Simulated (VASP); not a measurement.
Crystal: ZrO2.

```
Zr O
1.0
     3.59610    0.00000    0.00000
     0.00000    3.59610    0.00000
     0.00000    0.00000    5.17700
Zr O
2 4
Direct
  0.50000 0.50000 0.50000
  0.00000 0.00000 0.00000
  0.50000 0.00000 0.79700
  0.50000 0.00000 0.29700
  0.00000 0.50000 0.70300
  0.00000 0.50000 0.20300
```

Base run:

* Program: VASP 6.6.1
* Functional: r2SCAN
* Potentials or basis: VASP PAW PBE potentials, release 64 (Zr_sv, O)
* Cutoff: 660 eV
* k mesh: 7 × 7 × 5
* Occupations: fermi-dirac, width 0.05 eV
* Spin: no spin polarisation
* Hubbard terms: Zr d U = 8.0 eV

Its results: band gap on the k mesh 6.01 eV (least direct gap 6.12 eV); pressure 21.1 GPa; largest force 0.960 eV/Å.

The run is repeated on the same cell with these changes: hubbard terms from Zr d U = 8.0 eV to Zr d U = 5.0 eV. What comes out?

Band gap on the k mesh 5.63 eV (least direct gap 5.74 eV); pressure 13.7 GPa; largest force 0.597 eV/Å.

Caveats: the cell stands under pressure; the PAW data sets were made with another functional, which shifts forces and pressure a little.

A k mesh can miss the band edges.

Run times: of two timed runs behind this (r2SCAN+U single point; inputs of 6 atoms), the shorter needed 5.4 min of wall time and the longer 5.9 min, on one MPI rank of virtual AMD Turin. Launch command: `mpirun -np 1 vasp_std > vasp.out`. The hosts were shared, so the times are rough.
